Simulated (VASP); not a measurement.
# SrRh3 (Fm-3m) in VASP: a series of runs, part 2 of 2

VASP 6.6.1. Earlier steps stand in the parts before.

**4. Single point, PBE**

This run uses another cell than the first one, of 20.18 Å³/atom.

INCAR reads:

```
SYSTEM = SrRh3
PREC     = Accurate       ! precision mode
ENCUT    = 520            ! plane-wave cutoff, eV
EDIFF    = 1E-7           ! SCF threshold, eV
ISMEAR   = 0              ! smearing method
SIGMA    = 0.1            ! smearing width, eV
LREAL    = .False.        ! projectors in reciprocal space
LASPH    = .True.         ! aspherical terms in the spheres
NELM     = 100            ! most SCF steps
ALGO     = Normal         ! electronic algorithm
ISIF     = 2              ! what is computed and relaxed
LWAVE    = .False.        ! write WAVECAR
LCHARG   = .False.        ! write CHGCAR
GGA      = PE             ! functional
NBANDS   = 36             ! bands
```

KPOINTS reads:

```
Automatic mesh
0
Gamma
  4 4 4
  0 0 0
```

POSCAR reads:

```
SrRh3
1.0
    0.0000000000      3.4302287400      3.4302287400
    3.4302287400      0.0000000000      3.4302287400
    3.4302287400      3.4302287400      0.0000000000
Sr Rh
1 3
Direct
    0.5000000000      0.5000000000      0.5000000000
    0.0000000000      0.0000000000      0.0000000000
    0.2500000000      0.2500000000      0.2500000000
    0.7500000000      0.7500000000      0.7500000000
```

Potentials or basis: VASP PAW PBE potentials, release 64 (Sr_sv, Rh_pv).

Run with:

```console
cat potpaw_PBE.64/Sr_sv/POTCAR potpaw_PBE.64/Rh_pv/POTCAR > POTCAR
mpirun -np 1 vasp_std > vasp.out
```

OUTCAR:

```text
SYSTEM = SrRh3
   PREC = Accurate
   ENCUT = 520
   EDIFF = 1E-7
   ISMEAR = 0
   LREAL = .False.
   LASPH = .True.
   NELM = 100
   ISIF = 2
   GGA = PE

 ion  position               nearest neighbor table
   1  0.500  0.500  0.500-   3 2.97   3 2.97   3 2.97   3 2.97   4 2.97   4 2.97   4 2.97   4 2.97
                             2 3.43   2 3.43   2 3.43   2 3.43   2 3.43   2 3.43
   2  0.000  0.000  0.000-   4 2.97   4 2.97   4 2.97   3 2.97   4 2.97   3 2.97   3 2.97   3 2.97
                             1 3.43   1 3.43   1 3.43   1 3.43   1 3.43   1 3.43
   3  0.250  0.250  0.250-   2 2.97   2 2.97   2 2.97   1 2.97   2 2.97   1 2.97   1 2.97   1 2.97

   4  0.750  0.750  0.750-   1 2.97   1 2.97   1 2.97   1 2.97   2 2.97   2 2.97   2 2.97   2 2.97

  LATTYP: Found a face centered cubic cell.
 ALAT       =     6.8604574800

  Lattice vectors:

 A1 = (   0.0000000000,   3.4302287400,   3.4302287400)
 A2 = (   3.4302287400,   0.0000000000,   3.4302287400)
 A3 = (   3.4302287400,   3.4302287400,   0.0000000000)

Analysis of symmetry for initial positions (statically):
=====================================================================
 Subroutine PRICEL returns:
 Original cell was already a primitive cell.

 Routine SETGRP: Setting up the symmetry group for a
 face centered cubic supercell.

 Subroutine GETGRP returns: Found 48 space group operations
 (whereof 48 operations were pure point group operations)
 out of a pool of 48 trial point group operations.

The static configuration has the point symmetry O_h .

Analysis of symmetry for dynamics (positions and initial velocities):
=====================================================================
 Subroutine PRICEL returns:
 Original cell was already a primitive cell.

 Routine SETGRP: Setting up the symmetry group for a
 face centered cubic supercell.

 Subroutine GETGRP returns: Found 48 space group operations
 (whereof 48 operations were pure point group operations)
 out of a pool of 48 trial point group operations.

The dynamic configuration has the point symmetry O_h .

 Subroutine INISYM returns: Found 48 space group operations
 (whereof 48 operations are pure point group operations),
 and found     1 'primitive' translations

----------------------------------------------------------------------------------------

                                     Primitive cell

  volume of cell :      80.7234

  direct lattice vectors                    reciprocal lattice vectors
     0.000000000  3.430228740  3.430228740    -0.145762874  0.145762874  0.145762874
     3.430228740  0.000000000  3.430228740     0.145762874 -0.145762874  0.145762874
     3.430228740  3.430228740  0.000000000     0.145762874  0.145762874 -0.145762874

  length of vectors
     4.851076006  4.851076006  4.851076006     0.252468704  0.252468704  0.252468704

  position of ions in fractional coordinates (direct lattice)
     0.500000000  0.500000000  0.500000000
     0.000000000  0.000000000  0.000000000
     0.250000000  0.250000000  0.250000000
     0.750000000  0.750000000  0.750000000

  ion indices of the primitive-cell ions
   primitive index   ion index
                 1           1
                 2           2
                 3           3
                 4           4

----------------------------------------------------------------------------------------

[... 26 lines left out ...]
  0.000000  0.000000  0.000000      1.000000
  0.250000  0.000000  0.000000      8.000000
  0.500000  0.000000  0.000000      4.000000
  0.250000  0.250000  0.000000      6.000000
  0.500000  0.250000  0.000000     24.000000
 -0.250000  0.250000  0.000000     12.000000
  0.500000  0.500000  0.000000      3.000000
 -0.250000  0.500000  0.250000      6.000000
   k-points           NKPTS =      8   k-points in BZ     NKDIM =      8   number of bands    NBANDS=     36
   number of dos      NEDOS =    301   number of ions     NIONS =      4
   total plane-waves  NPLWV =  46656
   dimension x,y,z NGX =    36 NGY =   36 NGZ =   36
   dimension x,y,z NGXF=    72 NGYF=   72 NGZF=   72
   ions per type =               1   3
   NGX,Y,Z   is equivalent  to a cutoff of  12.34, 12.34, 12.34 a.u.
   NGXF,Y,Z  is equivalent  to a cutoff of  24.67, 24.67, 24.67 a.u.
 SYSTEM =  SrRh3
   PREC   = accura    normal or accurate (medium, high low for compatibility)
   ISTART =      0    job   : 0-new  1-cont  2-samecut
   ICHARG =      2    charge: 1-file 2-atom 10-const
   ISPIN  =      1    spin polarized calculation?
   LNONCOLLINEAR =      F non collinear calculations
   LSORBIT =      F    spin-orbit coupling
   LASPH  =      T    aspherical Exc in radial PAW
   ENCUT  =  520.0 eV  38.22 Ry    6.18 a.u.   9.02  9.02  9.02*2*pi/ulx,y,z
   NELM   =    100;   NELMIN=  2; NELMDL= -5     # of ELM steps
   EDIFF  = 0.1E-06   stopping-criterion for ELM
   LREAL  =      F    real-space projection
   EDIFFG = 0.1E-05   stopping-criterion for IOM
   NSW    =      0    number of steps for IOM
   IBRION =     -1    ionic relax: 0-MD 1-quasi-New 2-CG
   NFREE  =      0    steps in history (QN), initial steepest desc. (CG)
   ISIF   =      2    stress and relaxation
   ISYM   =      2    0-nonsym 1-usesym 2-fastsym
   POTIM  = 0.5000    time-step for ionic-motion
   TEBEG  =    0.0;   TEEND  =   0.0 temperature during run
   PSTRESS=    0.0 pullay stress
   NELECT =      55.0000    total number of electrons
   NUPDOWN=      -1.0000    fix difference up-down
   EMIN   =  10.00;   EMAX   =-10.00  energy-range for DOS
   EFERMI =   0.00;   METHOD = LEGACY
   ISMEAR =     0;   SIGMA  =   0.10  broadening in eV -4-tet -1-fermi 0-gaus
   EFERMI_NEDOS =   21; number of points for ismear=-14 and -15
   IALGO  =     38    algorithm
   IMIX   =      4    mixing-type and parameters
     AMIX     =   0.40;   BMIX     =  1.00
     AMIX_MAG =   1.60;   BMIX_MAG =  1.00
  volume/ion in A,a.u.               =      20.18       136.19
  Fermi-wavevector in a.u.,A,eV,Ry     =   1.440553  2.722251 28.234724  2.075194
  Thomas-Fermi vector in A             =   2.559284
   LORBIT       =      0    0 simple, 1 ext, 2 COOP (PROOUT), +10 PAW based schemes
   GGA     = PE    functional components
   LHFCALC =     F    Hartree Fock is set to
   AEXX    =    0.0000 exact exchange contribution
   IVDW    =     0    specifies the selected vdW correction
   LEPSILON=     F    determine dielectric tensor
   LRPA    =     F    only Hartree local field effects (RPA)
 non-spin polarized calculation
 Gauss-broadening in eV      SIGMA  =   0.10
  energy-cutoff  :      520.00
  volume of cell :       80.72
 maximum number of plane-waves:      2200
   NGX = 17   NGY = 17   NGZ = 17

 number of electron      55.0000018 magnetization

 Free energy of the ion-electron system (eV)
  ---------------------------------------------------
  ext. energy  EPLUGINS =         0.00000000
  ---------------------------------------------------
  free energy    TOTEN  =       -21.49370982 eV

  energy without entropy =      -21.39636326  energy(sigma->0) =      -21.44503654

 E-fermi :   6.0202     XC(G=0): -11.4985

 val. band max:        6.0062847736   @ k =   0.2500   0.2500   0.0000
 cond. band min:       6.0251271425   @ k =   0.0000   0.0000   0.0000
 fundamental gap:      0.0188423689
 Fermi energy:         6.0202023902

 k-point     1 :       0.0000    0.0000    0.0000
  band No.  band energies     occupation
      1     -39.5743      2.00000
      2     -39.5743      2.00000
      3     -39.5743      2.00000
      4     -39.3262      2.00000
      5     -39.3262      2.00000
      6     -39.3262      2.00000
[... 301 lines left out ...]
     35      12.4293      0.00000
     36      12.4447      0.00000

------------------------ aborting loop because EDIFF is reached ----------------------------------------

  FORCE on cell =-STRESS in cart. coord.  units (eV):
  Direction    XX          YY          ZZ          XY          YZ          ZX
  --------------------------------------------------------------------------------------
  -------------------------------------------------------------------------------------
  Total       -4.8224944     -4.8224944     -4.8224944     -0.0000000     -0.0000000      0.0000000
  in kB      -95.7156768    -95.7156768    -95.7156768     -0.0000000     -0.0000000      0.0000000
  external PRESSURE =     -95.7156768 kB  Pullay stress =       0.0000000 kB

 VOLUME and BASIS-vectors are now :
 -----------------------------------------------------------------------------
  energy-cutoff  :      520.00
  volume of cell :       80.72
      direct lattice vectors                 reciprocal lattice vectors
     0.000000000  3.430228740  3.430228740    -0.145762874  0.145762874  0.145762874
     3.430228740  0.000000000  3.430228740     0.145762874 -0.145762874  0.145762874
     3.430228740  3.430228740  0.000000000     0.145762874  0.145762874 -0.145762874

 POSITION                                       TOTAL-FORCE (eV/Angst)
 -----------------------------------------------------------------------------------
      3.43023      3.43023      3.43023        -0.000000      0.000000      0.000000
      0.00000      0.00000      0.00000        -0.000000      0.000000      0.000000
      1.71511      1.71511      1.71511        -0.000000     -0.000000     -0.000000
      5.14534      5.14534      5.14534         0.000000      0.000000      0.000000
 -----------------------------------------------------------------------------------
    total drift:                                0.000000      0.000000      0.000000

  FREE ENERGIE OF THE ION-ELECTRON SYSTEM (eV)
  ---------------------------------------------------
  free  energy   TOTEN  =       -21.4937098218 eV

  energy  without entropy=      -21.3963632565  energy(sigma->0) =      -21.44503654
```

Run time: 14 s. Hardware: 1 thread of Intel Xeon 6975P-C (Granite Rapids), shared host; peak memory 0.2 GiB.

Results:

* Free energy: -21.4937 eV
* Pressure: -9.6 GPa
* Band gap on the k mesh: zero (an odd number of electrons rules out a gap without spin polarisation)

Caveat: the k points lie up to 0.40 Å⁻¹ apart, too coarse for converged energies and pressures of a metal.

**5. Overview**

```csv
task,cell,k mesh,cutoff (eV),gap on the mesh (eV),pressure (GPa)
single point,"a = 4.658 Å, angles 60.0°, 4 atoms",12 × 12 × 12,520,none,0.5
relaxation of cell and atoms,"relaxed from a = 4.661 Å, angles 60.0°, 4 atoms",12 × 12 × 12,600,none,0.0
single point,"a = 4.851 Å, angles 60.0°, 4 atoms",4 × 4 × 4,520,none,-9.6
```

Alike in all rows: level PBE; potentials or basis VASP PAW PBE potentials, release 64 (Sr_sv, Rh_pv); no spin polarisation; smearing gaussian 0.1 eV.

Caveats: some runs use coarse meshes.

Absolute energies hang on the potentials; compare differences alone.
